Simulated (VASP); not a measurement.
# InAs (P1) in VASP: single point with PBEsol

Aim: the single point of InAs with PBEsol.

Everything below comes from runs of VASP 6.6.1. Logs are shortened: lines on timing, memory, paths and dates and some standing lists are left out, and cuts for length are marked.

**1. The cell of the first run**

The typed cell holds 4 atoms: a = 4.305 Å, b = 4.305 Å, c = 6.086 Å, α = 90.05°, β = 90.00°, γ = 89.98°.

**2. Single point, PBEsol**

The input, INCAR:

```
SYSTEM = InAs
PREC = Accurate
ENCUT = 500
EDIFF = 1E-6
ISMEAR = 0
SIGMA = 0.15
LREAL = .False.
LASPH = .True.
NELM = 120
ALGO = Normal
ISIF = 2
LWAVE = .False.
LCHARG = .False.
GGA = PS
NBANDS = 26
GGA_COMPAT = .False.
```

The input, KPOINTS:

```
Automatic mesh
0
Gamma
  8 8 6
  0 0 0
```

The input, POSCAR:

```
InAs
1.0
   -0.0001592157     -3.0436520466     -3.0446698655
   -0.0019566271      3.0439130363     -3.0449308552
    6.0859682752     -0.0017974114      0.0021158427
In As
2 2
Direct
    0.4999886708      0.5000236519      0.5001242667
    0.0000797497     -0.0002648581      0.0000603641
   -0.0000967011      0.4998648265      0.2499154321
    0.5000282806      0.0003763798      0.7498999371
```

Potentials or basis: VASP PAW PBE potentials, release 64 (In_d, As).

Started as:

```
$ cat potpaw_PBE.64/In_d/POTCAR potpaw_PBE.64/As/POTCAR > POTCAR
$ mpirun -np 1 vasp_std > vasp.out
```

OUTCAR:

```text
SYSTEM = InAs
   PREC = Accurate
   ENCUT = 500
   EDIFF = 1E-6
   ISMEAR = 0
   LREAL = .False.
   LASPH = .True.
   NELM = 120
   ISIF = 2
   GGA = PS

 ion  position               nearest neighbor table
   1  0.500  0.500  0.500-   4 2.64   4 2.64   3 2.64   3 2.64
   2  0.000  1.000  0.000-   3 2.63   3 2.64   4 2.64   4 2.64
   3  1.000  0.500  0.250-   2 2.63   2 2.64   1 2.64   1 2.64
   4  0.500  0.000  0.750-   1 2.64   1 2.64   2 2.64   2 2.64

  LATTYP: Found a triclinic cell.
 ALAT       =     4.3054633100
 B/A-ratio  =     1.4135456443
 C/A-ratio  =     0.9999141703
 COS(alpha) =     0.0000740565
 COS(beta)  =     0.0003343536
 COS(gamma) =     0.0009091251

  Lattice vectors:

 A1 = (   0.0019566271,  -3.0439130363,   3.0449308552)
 A2 = (   6.0859682752,  -0.0017974114,   0.0021158427)
 A3 = (   0.0001592157,   3.0436520466,   3.0446698655)

Analysis of symmetry for initial positions (statically):
=====================================================================
 Subroutine PRICEL returns:
 Original cell was already a primitive cell.

 Routine SETGRP: Setting up the symmetry group for a
 triclinic supercell.

 Subroutine GETGRP returns: Found  1 space group operations
 (whereof  1 operations were pure point group operations)
 out of a pool of  2 trial point group operations.

The static configuration has the point symmetry C_1 .

Analysis of symmetry for dynamics (positions and initial velocities):
=====================================================================
 Subroutine PRICEL returns:
 Original cell was already a primitive cell.

 Routine SETGRP: Setting up the symmetry group for a
 triclinic supercell.

 Subroutine GETGRP returns: Found  1 space group operations
 (whereof  1 operations were pure point group operations)
 out of a pool of  2 trial point group operations.

The dynamic configuration has the point symmetry C_1 .

 Subroutine INISYM returns: Found  1 space group operations
 (whereof  1 operations are pure point group operations),
 and found     1 'primitive' translations

----------------------------------------------------------------------------------------

                                     Primitive cell

  volume of cell :     112.8060

  direct lattice vectors                    reciprocal lattice vectors
    -0.000159216 -3.043652047 -3.044669865     0.000008576 -0.164276329 -0.164221422
    -0.001956627  3.043913036 -3.044930855     0.000105601  0.164262282 -0.164207376
     6.085968275 -0.001797411  0.002115843     0.164312425  0.000048512 -0.000057089

  length of vectors
     4.305093773  4.305463310  6.085968908     0.232282991  0.232263150  0.164312442

  position of ions in fractional coordinates (direct lattice)
     0.499988671  0.500023652  0.500124267
     0.000079750  0.999735142  0.000060364
     0.999903299  0.499864827  0.249915432
     0.500028281  0.000376380  0.749899937

  ion indices of the primitive-cell ions
   primitive index   ion index
                 1           1
                 2           2
                 3           3
                 4           4

----------------------------------------------------------------------------------------

 KPOINTS: Automatic mesh

Automatic generation of k-mesh.
 Grid dimensions read from file:
 generate k-points for:    8    8    6

 Generating k-lattice:

  Cartesian coordinates                     Fractional coordinates (reciprocal lattice)
     0.000001072 -0.020534541 -0.020527678     0.125000000  0.000000000 -0.000000000
     0.000013200  0.020532785 -0.020525922    -0.000000000  0.125000000  0.000000000
     0.027385404  0.000008085 -0.000009515     0.000000000  0.000000000  0.166666667

  Length of vectors
     0.029035374  0.029032894  0.027385407

  Shift w.r.t. Gamma in fractional coordinates (k-lattice)
     0.000000000  0.000000000  0.000000000

 Subroutine IBZKPT returns following result:
 ===========================================

 Found    196 irreducible k-points:

 Following reciprocal coordinates:
            Coordinates               Weight
  0.000000  0.000000  0.000000      1.000000
  0.125000 -0.000000 -0.000000      2.000000
  0.250000 -0.000000 -0.000000      2.000000
  0.375000 -0.000000 -0.000000      2.000000
  0.500000 -0.000000 -0.000000      1.000000
  0.000000  0.125000 -0.000000      2.000000
[... 16 lines left out ...]
  0.125000  0.375000 -0.000000      2.000000
  0.250000  0.375000 -0.000000      2.000000
 [... further k-points ...]
   k-points           NKPTS =    196   k-points in BZ     NKDIM =    196   number of bands    NBANDS=     26
   number of dos      NEDOS =    301   number of ions     NIONS =      4
   total plane-waves  NPLWV =  49152
   dimension x,y,z NGX =    32 NGY =   32 NGZ =   48
   dimension x,y,z NGXF=    64 NGYF=   64 NGZF=   96
   ions per type =               2   2
   NGX,Y,Z   is equivalent  to a cutoff of  12.36, 12.36, 13.11 a.u.
   NGXF,Y,Z  is equivalent  to a cutoff of  24.71, 24.71, 26.22 a.u.
 SYSTEM =  InAs
   PREC   = accura    normal or accurate (medium, high low for compatibility)
   ISTART =      0    job   : 0-new  1-cont  2-samecut
   ICHARG =      2    charge: 1-file 2-atom 10-const
   ISPIN  =      1    spin polarized calculation?
   LNONCOLLINEAR =      F non collinear calculations
   LSORBIT =      F    spin-orbit coupling
   LASPH  =      T    aspherical Exc in radial PAW
   ENCUT  =  500.0 eV  36.75 Ry    6.06 a.u.   7.85  7.85 11.10*2*pi/ulx,y,z
   NELM   =    120;   NELMIN=  2; NELMDL= -5     # of ELM steps
   EDIFF  = 0.1E-05   stopping-criterion for ELM
   LREAL  =      F    real-space projection
   EDIFFG = 0.1E-04   stopping-criterion for IOM
   NSW    =      0    number of steps for IOM
   IBRION =     -1    ionic relax: 0-MD 1-quasi-New 2-CG
   NFREE  =      0    steps in history (QN), initial steepest desc. (CG)
   ISIF   =      2    stress and relaxation
   ISYM   =      2    0-nonsym 1-usesym 2-fastsym
   POTIM  = 0.5000    time-step for ionic-motion
   TEBEG  =    0.0;   TEEND  =   0.0 temperature during run
   PSTRESS=    0.0 pullay stress
   NELECT =      36.0000    total number of electrons
   NUPDOWN=      -1.0000    fix difference up-down
   EMIN   =  10.00;   EMAX   =-10.00  energy-range for DOS
   EFERMI =   0.00;   METHOD = LEGACY
   ISMEAR =     0;   SIGMA  =   0.15  broadening in eV -4-tet -1-fermi 0-gaus
   EFERMI_NEDOS =   21; number of points for ismear=-14 and -15
   IALGO  =     38    algorithm
   IMIX   =      4    mixing-type and parameters
     AMIX     =   0.40;   BMIX     =  1.00
     AMIX_MAG =   1.60;   BMIX_MAG =  1.00
  volume/ion in A,a.u.               =      28.20       190.31
  Fermi-wavevector in a.u.,A,eV,Ry     =   1.118746  2.114124 17.028964  1.251594
  Thomas-Fermi vector in A             =   2.255380
   LORBIT       =      0    0 simple, 1 ext, 2 COOP (PROOUT), +10 PAW based schemes
   GGA     = PS    functional components
   LHFCALC =     F    Hartree Fock is set to
   AEXX    =    0.0000 exact exchange contribution
   IVDW    =     0    specifies the selected vdW correction
   LEPSILON=     F    determine dielectric tensor
   LRPA    =     F    only Hartree local field effects (RPA)
 non-spin polarized calculation
 Gauss-broadening in eV      SIGMA  =   0.15
  energy-cutoff  :      500.00
  volume of cell :      112.81
 maximum number of plane-waves:      2916
   NGX = 15   NGY = 15   NGZ = 23

 number of electron      36.0000009 magnetization

 Free energy of the ion-electron system (eV)
  ---------------------------------------------------
  ext. energy  EPLUGINS =         0.00000000
  ---------------------------------------------------
  free energy    TOTEN  =       -16.97951990 eV

  energy without entropy =      -16.97863610  energy(sigma->0) =      -16.97907800

 E-fermi :   4.2593     XC(G=0):  -9.1968

 val. band max:        4.1745406120   @ k =   0.0000   0.0000   0.0000
 cond. band min:       4.9993604835   @ k =   0.0000   0.5000   0.5000
 fundamental gap:      0.8248198715
 Fermi energy:         4.2592792013

 k-point     1 :       0.0000    0.0000    0.0000
  band No.  band energies     occupation
      1     -10.2948      2.00000
      2     -10.1206      2.00000
      3     -10.1202      2.00000
      4     -10.1201      2.00000
      5     -10.0434      2.00000
      6     -10.0431      2.00000
[... 18 lines left out ...]
     25      11.4269      0.00000
     26      13.1226      0.00000

 k-point     2 :       0.1250   -0.0000   -0.0000
  band No.  band energies     occupation
      1     -10.2890      2.00000
      2     -10.1339      2.00000
      3     -10.1175      2.00000
      4     -10.1148      2.00000
      5     -10.0511      2.00000
      6     -10.0462      2.00000
[... 18 lines left out ...]
     25      12.0577      0.00000
     26      12.2374      0.00000

 k-point     3 :       0.2500   -0.0000   -0.0000
  band No.  band energies     occupation
      1     -10.2749      2.00000
      2     -10.1674      2.00000
      3     -10.1088      2.00000
      4     -10.1029      2.00000
      5     -10.0650      2.00000
      6     -10.0542      2.00000
[... 18 lines left out ...]
     25      11.3107      0.00000
     26      11.4682      0.00000

 k-point     4 :       0.3750   -0.0000   -0.0000
  band No.  band energies     occupation
      1     -10.2572      2.00000
      2     -10.2048      2.00000
      3     -10.0960      2.00000
      4     -10.0918      2.00000
      5     -10.0769      2.00000
      6     -10.0665      2.00000
[... 18 lines left out ...]
     25      10.4254      0.00000
     26      10.4558      0.00000

 k-point     5 :       0.5000   -0.0000   -0.0000
  band No.  band energies     occupation
      1     -10.2354      2.00000
      2     -10.2352      2.00000
      3     -10.0845      2.00000
      4     -10.0844      2.00000
      5     -10.0812      2.00000
      6     -10.0810      2.00000
[... 18 lines left out ...]
     25       9.5643      0.00000
     26       9.5660      0.00000

 k-point     6 :       0.0000    0.1250   -0.0000
  band No.  band energies     occupation
      1     -10.2890      2.00000
      2     -10.1343      2.00000
      3     -10.1171      2.00000
      4     -10.1147      2.00000
      5     -10.0513      2.00000
      6     -10.0459      2.00000
[... 427 lines left out ...]
 k-point    21 :      -0.1250    0.2500   -0.0000
  band No.  band energies     occupation
      1     -10.2735      2.00000
      2     -10.1844      2.00000
      3     -10.0986      2.00000
      4     -10.0965      2.00000
      5     -10.0699      2.00000
      6     -10.0513      2.00000
[... 18 lines left out ...]
     25      10.0943      0.00000
     26      10.7838      0.00000

 k-point    22 :       0.0000    0.3750   -0.0000
  band No.  band energies     occupation
      1     -10.2573      2.00000
      2     -10.2051      2.00000
      3     -10.0956      2.00000
      4     -10.0917      2.00000
      5     -10.0770      2.00000
      6     -10.0661      2.00000
[... 18 lines left out ...]
     25      10.4211      0.00000
     26      10.4590      0.00000

 k-point    23 :       0.1250    0.3750   -0.0000
  band No.  band energies     occupation
      1     -10.2611      2.00000
      2     -10.2187      2.00000
      3     -10.0881      2.00000
      4     -10.0837      2.00000
      5     -10.0781      2.00000
      6     -10.0595      2.00000
[... 18 lines left out ...]
     25      10.0758      0.00000
     26      11.4084      0.00000

 k-point    24 :       0.2500    0.3750   -0.0000
  band No.  band energies     occupation
      1     -10.2723      2.00000
      2     -10.2472      2.00000
      3     -10.0706      2.00000
      4     -10.0704      2.00000
      5     -10.0684      2.00000
      6     -10.0516      2.00000
[... 18 lines left out ...]
     25      11.1760      0.00000
     26      11.3152      0.00000

 [... further k-points ...]
[... 5 lines left out ...]
  --------------------------------------------------------------------------------------
  -------------------------------------------------------------------------------------
  Total        0.0493132      0.0641706      0.0561581      0.0159697     -0.0136002     -0.0139086
  in kB        0.7003925      0.9114121      0.7976110      0.2268166     -0.1931635     -0.1975431
  external PRESSURE =       0.8031385 kB  Pullay stress =       0.0000000 kB

 VOLUME and BASIS-vectors are now :
 -----------------------------------------------------------------------------
  energy-cutoff  :      500.00
  volume of cell :      112.81
      direct lattice vectors                 reciprocal lattice vectors
    -0.000159216 -3.043652047 -3.044669865     0.000008576 -0.164276329 -0.164221422
    -0.001956627  3.043913036 -3.044930855     0.000105601  0.164262282 -0.164207376
     6.085968275 -0.001797411  0.002115843     0.164312425  0.000048512 -0.000057089

 POSITION                                       TOTAL-FORCE (eV/Angst)
 -----------------------------------------------------------------------------------
      3.04268     -0.00066     -3.04378        -0.009736      0.004324     -0.001341
     -0.00159      3.04286     -3.04437        -0.005280     -0.001073      0.002572
      1.51984     -1.52226     -4.56590         0.007016      0.001515     -0.005236
      4.56379     -1.52211     -1.52198         0.008000     -0.004765      0.004005
 -----------------------------------------------------------------------------------
    total drift:                               -0.000050      0.000004     -0.000001

  FREE ENERGIE OF THE ION-ELECTRON SYSTEM (eV)
  ---------------------------------------------------
  free  energy   TOTEN  =       -16.9795198951 eV

  energy  without entropy=      -16.9786361009  energy(sigma->0) =      -16.97907800
```

Wall time 7.2 min (1 thread of Oxide Virtual Turin-like, shared host); peak memory 0.53 GiB.

What came out:

* Free energy: -16.9795 eV
* Pressure: 0.1 GPa
* Largest force: 0.011 eV/Å
* Band gap on the k mesh: zero (filled and empty bands touch)

Forces in eV/Å, atoms in the order of the input:
```
In  -0.010  0.004 -0.001
In  -0.005 -0.001  0.003
As   0.007  0.002 -0.005
As   0.008 -0.005  0.004
```

Caveat: semilocal functionals underestimate gaps, and a narrow one can read as zero; the PAW data sets were made with another functional, which shifts forces and pressure a little; spin-orbit coupling is left out, which moves the levels of the heavy elements.

The gap in the log of VASP goes by the Fermi energy; the results here count the filled bands.